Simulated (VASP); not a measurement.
A run of VASP 6.6.1 is set up as follows.

INCAR

```
SYSTEM = CaF2
ALGO = Normal
EDIFF = 1E-8
ENCUT = 520
GGA = PE
ISIF = 2
ISMEAR = -1
LASPH = .TRUE.
LCHARG = .FALSE.
LEFG = .TRUE.
LREAL = .FALSE.
LWAVE = .FALSE.
NBANDS = 60
NELM = 100
PREC = Accurate
SIGMA = 0.02
```

KPOINTS

```
k-points
0
G
  4 6 3
  0 0 0
```

The input POSCAR:

```
CaF2
1.0
    5.9290983300      0.0000000000      0.0000000000
    0.0000000000      3.5636170700      0.0000000000
    0.0000000000      0.0000000000      6.9917818600
Ca F
4 8
Direct
    0.2490696800      0.2500000000      0.8881407700
    0.7509303200      0.7500000000      0.1118592300
    0.7490696800      0.2500000000      0.6118592300
    0.2509303200      0.7500000000      0.3881407700
    0.4785842300      0.2500000000      0.1657371900
    0.5214157700      0.7500000000      0.8342628100
    0.9785842300      0.2500000000      0.3342628100
    0.0214157700      0.7500000000      0.6657371900
    0.6434892600      0.7500000000      0.4264809500
    0.3565107400      0.2500000000      0.5735190500
    0.1434892600      0.7500000000      0.0735190500
    0.8565107400      0.2500000000      0.9264809500
```

Potentials or basis: VASP PAW PBE potentials, release 64 (Ca_sv, F).

The run is started by

```bash
$ cat potpaw_PBE.64/Ca_sv/POTCAR potpaw_PBE.64/F/POTCAR > POTCAR
$ mpirun -np 1 vasp_std > vasp.out
```

Task: Predict the band gap on the k mesh.

Result: 7.79 eV, direct.

Task: Predict the pressure.

Result: 3.7 GPa.

Task: Predict the largest force.

Result: 0.021 eV/Å.

Stress tensor (GPa, compression positive):
```
3.78 0.00 0.00
0.00 3.80 0.00
0.00 0.00 3.63
```

Caveat: without QUAD_EFG the Cq values of the log hold for a quadrupole moment of 1 mb, not for the nuclei. A k mesh can miss the band edges.

Timing: the VASP run behind this (12 atoms in its input) needed 3 min (wall time) on one MPI rank of Intel Xeon 6975P-C (Granite Rapids). The host was shared with other jobs.
